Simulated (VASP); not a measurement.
# GaAs (R3m) in VASP: vibrations by perturbation theory with LDA

Aim: the vibrations by perturbation theory of GaAs with LDA.

Program: VASP 6.6.1. These are calculated values, not measurements. Logs are shortened: lines on timing, memory, paths and dates and some standing lists are left out, and cuts for length are marked.

## Step 1: The cell of the first run

It takes space group R3m (No. 160, trigonal). Conventional cell: a = 4.033 Å, b = 4.033 Å, c = 10.009 Å, α = 90.00°, β = 90.00°, γ = 120.00°. Ga (site symmetry 3m) has 4 As at 2.48 to 2.49 Å within 3.3 Å. As (site symmetry 3m) has 4 Ga at 2.48 to 2.49 Å within 3.3 Å.

## Step 2: Vibrations by perturbation theory, LDA

File INCAR:

```
SYSTEM = GaAs
  PREC = Accurate
  ENCUT = 520
  EDIFF = 1E-8
  ISMEAR = 0
  SIGMA = 0.01
  LREAL = .FALSE.
  LASPH = .TRUE.
  NELM = 80
  ALGO = Normal
  ISIF = 2
  LWAVE = .FALSE.
  LCHARG = .FALSE.
  GGA = CA
  NBANDS = 16
  IBRION = 8
  NSW = 1
```

File KPOINTS:

```
Automatic mesh
0
G
  8 8 8
  0 0 0
```

File POSCAR:

```
GaAs
1.0
    0.0251244442      2.8767488887      2.8767488887
    2.8767488887      0.0251244442      2.8767488887
    2.8767488887      2.8767488887      0.0251244442
Ga As
1 1
Direct
    0.0005132755      0.0005132755      0.0005132755
    0.2494867245      0.2494867245      0.2494867245
```

Potentials or basis: VASP PAW LDA potentials, release 64 (Ga_d, As).

Started as:

```bash
$ cat potpaw_LDA.64/Ga_d/POTCAR potpaw_LDA.64/As/POTCAR > POTCAR
$ mpirun -np 1 vasp_std > vasp.out
```

OUTCAR:

```text
SYSTEM = GaAs
   PREC = Accurate
   ENCUT = 520
   EDIFF = 1E-8
   ISMEAR = 0
   LREAL = .FALSE.
   LASPH = .TRUE.
   NELM = 80
   ISIF = 2
   GGA = CA
   IBRION = 8
   NSW = 1

 ion  position               nearest neighbor table
   1  0.001  0.001  0.001-   2 2.48   2 2.48   2 2.48   2 2.49
   2  0.249  0.249  0.249-   1 2.48   1 2.48   1 2.48   1 2.49

  LATTYP: Found a trigonal (rhomboedric) cell.
 ALAT       =     4.0684148725
 COS(alpha) =     0.5087142230

  Lattice vectors:

 A1 = (   0.0251244442,   2.8767488887,   2.8767488887)
 A2 = (   2.8767488887,   0.0251244442,   2.8767488887)
 A3 = (   2.8767488887,   2.8767488887,   0.0251244442)

Analysis of symmetry for initial positions (statically):
=====================================================================
 Subroutine PRICEL returns:
 Original cell was already a primitive cell.

 Routine SETGRP: Setting up the symmetry group for a
 trigonal (rhombohedral) supercell.

 Subroutine GETGRP returns: Found  6 space group operations
 (whereof  6 operations were pure point group operations)
 out of a pool of 12 trial point group operations.

The static configuration has the point symmetry C_3v.

Analysis of symmetry for dynamics (positions and initial velocities):
=====================================================================
 Subroutine PRICEL returns:
 Original cell was already a primitive cell.

 Routine SETGRP: Setting up the symmetry group for a
 trigonal (rhombohedral) supercell.

 Subroutine GETGRP returns: Found  6 space group operations
 (whereof  6 operations were pure point group operations)
 out of a pool of 12 trial point group operations.

The dynamic configuration has the point symmetry C_3v.

 Subroutine INISYM returns: Found  6 space group operations
 (whereof  6 operations are pure point group operations),
[... 618 lines left out ...]
  in kB      -39.8319812    -39.8319812    -39.8319812     -4.4784882     -4.4784882     -4.4784882
  external PRESSURE =     -39.8319812 kB  Pullay stress =       0.0000000 kB

 VOLUME and BASIS-vectors are now :
 -----------------------------------------------------------------------------
  energy-cutoff  :      520.00
  volume of cell :       46.99
      direct lattice vectors                 reciprocal lattice vectors
     0.025124444  2.876748889  2.876748889    -0.176100999  0.174576315  0.174576315
     2.876748889  0.025124444  2.876748889     0.174576315 -0.176100999  0.174576315
     2.876748889  2.876748889  0.025124444     0.174576315  0.174576315 -0.176100999

 POSITION                                       TOTAL-FORCE (eV/Angst)
 -----------------------------------------------------------------------------------
      0.00297      0.00297      0.00297        -0.003521     -0.003521     -0.003521
      1.44169      1.44169      1.44169         0.003521      0.003521      0.003521
 -----------------------------------------------------------------------------------
    total drift:                                0.000187      0.000187      0.000187

  FREE ENERGIE OF THE ION-ELECTRON SYSTEM (eV)
  ---------------------------------------------------
  free  energy   TOTEN  =        -9.5976707841 eV

  energy  without entropy=       -9.5976555062  energy(sigma->0) =       -9.59766315

[... ionic steps 2 to 3 ...]

--------------------------------------- Ionic step        4  -------------------------------------------

------------------------ aborting loop because EDIFF is reached ----------------------------------------

[... ionic steps 5 to 6 ...]

--------------------------------------- Ionic step        7  -------------------------------------------

 Free energy of the ion-electron system (eV)
  ---------------------------------------------------
  ---------------------------------------------------
  free energy    TOTEN  =        -0.04457485 eV

  energy without entropy =       -0.04457518

------------------------ aborting loop because EDIFF is reached ----------------------------------------

 INTERNAL STRAIN TENSOR  FOR ION    2  DIRECTION 1   (eV/Angst):
 -----------------------------------------------------------------------------
    -0.92043  0.13173  0.13173
     0.63441 -0.34193 -5.38283
     0.63441 -5.38283 -0.34193

 INTERNAL STRAIN TENSOR FOR ION    2 for displacements in x,y,z  (eV/Angst):
          X           Y           Z          XY          YZ          ZX
  --------------------------------------------------------------------------------
  x    -0.92043    -0.34193    -0.34193     0.63441    -5.38283     0.13173
  y    -0.34193    -0.92043    -0.34193     0.13173     0.63441    -5.38283
  z    -0.34193    -0.34193    -0.92043    -5.38283     0.13173     0.63441

 SECOND DERIVATIVES (NOT SYMMETRIZED)
 ------------------------------------
               1X          1Y          1Z          2X          2Y          2Z
  1X    -7.518820    0.020500    0.020500    7.518820   -0.020500   -0.020500
  1Y     0.020500   -7.518820    0.020500   -0.020500    7.518820   -0.020500
  1Z     0.020500    0.020500   -7.518820   -0.020500   -0.020500    7.518820
  2X     7.548981   -0.026242   -0.026242   -7.548981    0.026242    0.026242
  2Y    -0.026242    7.548981   -0.026242    0.026242   -7.548981    0.026242
  2Z    -0.026242   -0.026242    7.548981    0.026242    0.026242   -7.548981

 Eigenvectors and eigenvalues of the dynamical matrix
 ----------------------------------------------------

   1 f  =    7.151119 THz    44.931805 2PiTHz  238.535651 cm-1    29.574638 meV
             X         Y         Z           dx          dy          dz
      0.002966  0.002966  0.002966     0.090452   -0.547477    0.457025
      1.441690  1.441690  1.441690    -0.087465    0.529397   -0.441932
[... 21 lines left out ...]
   6 f/i=    0.008489 THz     0.053337 2PiTHz    0.283156 cm-1     0.035107 meV
             X         Y         Z           dx          dy          dz
      0.002966  0.002966  0.002966    -0.425101    0.538241   -0.113140
      1.441690  1.441690  1.441690    -0.439619    0.556624   -0.117004

--------------------------------------------------------------------------------------------------------

 ELASTIC MODULI CONTR FROM IONIC RELAXATION (kBar)
 Direction    XX          YY          ZZ          XY          YZ          ZX
 --------------------------------------------------------------------------------
 XX          -4.8504     -3.3965     -3.3965     -5.6333    -20.8818     -6.7767
 YY          -3.3965     -4.8504     -3.3965     -6.7767     -5.6333    -20.8818
 ZZ          -3.3965     -3.3965     -4.8504    -20.8818     -6.7767     -5.6333
 XY          -5.6333     -6.7767    -20.8818   -130.9538     17.8818     17.8818
 YZ         -20.8818     -5.6333     -6.7767     17.8818   -130.9538     17.8818
 ZX          -6.7767    -20.8818     -5.6333     17.8818     17.8818   -130.9538
 --------------------------------------------------------------------------------
```

OSZICAR:

```text
N       E                     dE             d eps       ncg     rms          rms(c)
DAV:   1     0.835157194287E+02    0.83516E+02   -0.89323E+03  2136   0.151E+03
DAV:   2    -0.295431822433E+01   -0.86470E+02   -0.82415E+02  2448   0.314E+02
DAV:   3    -0.970617890205E+01   -0.67519E+01   -0.67298E+01  2552   0.678E+01
DAV:   4    -0.981023370211E+01   -0.10405E+00   -0.10404E+00  2576   0.931E+00
[... 41 lines left out ...]
RMM:   7    -0.445755811473E-01    0.68519E-06    0.14952E-07  9614   0.183E-03    0.235E-04
RMM:   8    -0.445750705351E-01    0.51061E-06   -0.11254E-08  9555   0.751E-04    0.608E-05
RMM:   9    -0.445749246054E-01    0.14593E-06   -0.33966E-10  9990   0.274E-04    0.181E-05
RMM:  10    -0.445748430230E-01    0.81582E-07   -0.18525E-09  9583   0.961E-05    0.460E-06
RMM:  11    -0.445748498898E-01   -0.68667E-08    0.25382E-09  9935   0.376E-05    0.204E-06
 Linear response finished
```

It took 10 min on 1 thread of Intel Xeon 8259CL, shared host; peak memory 0.39 GiB.

Results:

```yaml
Highest_phonon_frequency_at_Γ_LO-TO_splitting_left_out: 239 cm⁻¹
```

Phonon frequencies in cm⁻¹ (negative: imaginary):
```tsv
q point	frequencies
(0.000, 0.000, 0.000)	0 0 0 237 239 239
```

Caveat: the cell stands under pressure or tension, which shifts response properties.
